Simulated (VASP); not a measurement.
Runs of VASP 6.6.1 on MgS. The structure is that of space group I4/mmm (No. 139), or close to it. The cells are those of the table. 

```tsv
cell	gap on the mesh (eV)	pressure (GPa)
a = 3.684, b = 3.684, c = 3.863 Å, angles 58.4, 58.4, 63.2°, 2 atoms	2.35	(a)
a = 3.588, b = 3.588, c = 3.679 Å, angles 59.2, 59.2, 61.7°, 2 atoms	2.65	5.8
a = 3.636, b = 3.636, c = 3.495 Å, angles 61.3, 61.3, 57.5°, 2 atoms	2.67	(b)
a = 3.728, b = 3.728, c = 3.587 Å, angles 61.2, 61.2, 57.5°, 2 atoms	2.53	1.9
a = 3.680, b = 3.680, c = 3.771 Å, angles 59.2, 59.2, 61.6°, 2 atoms	2.52	-0.5
```

Alike in all rows: task single point; level PBE; potentials or basis VASP PAW PBE potentials, release 64 (Mg, S); no spin polarisation; k mesh 8 × 8 × 8; cutoff (eV) 600; smearing gaussian 0.05 eV.

Question: Fill in the values left out.

Answer: (a) -0.9; (b) 9.1.

Caveats: the stress differs along the axes, from -4 to 6 GPa (at least some runs); the stress differs along the axes, from 3 to 11 GPa (at least some runs); the stress differs along the axes, from 2 to 13 GPa (at least some runs); the stress differs along the axes, from -3 to 4 GPa (at least some runs).

A k mesh can miss the band edges.

Run times: 5 timed runs behind this (PBE single point; inputs of 2 atoms) took 20 to 29 s of wall time each (median 22 s), on one MPI rank of Intel Xeon 8259CL. Launch command: `mpirun -np 1 vasp_std > vasp.out`. The hosts were shared with other jobs.
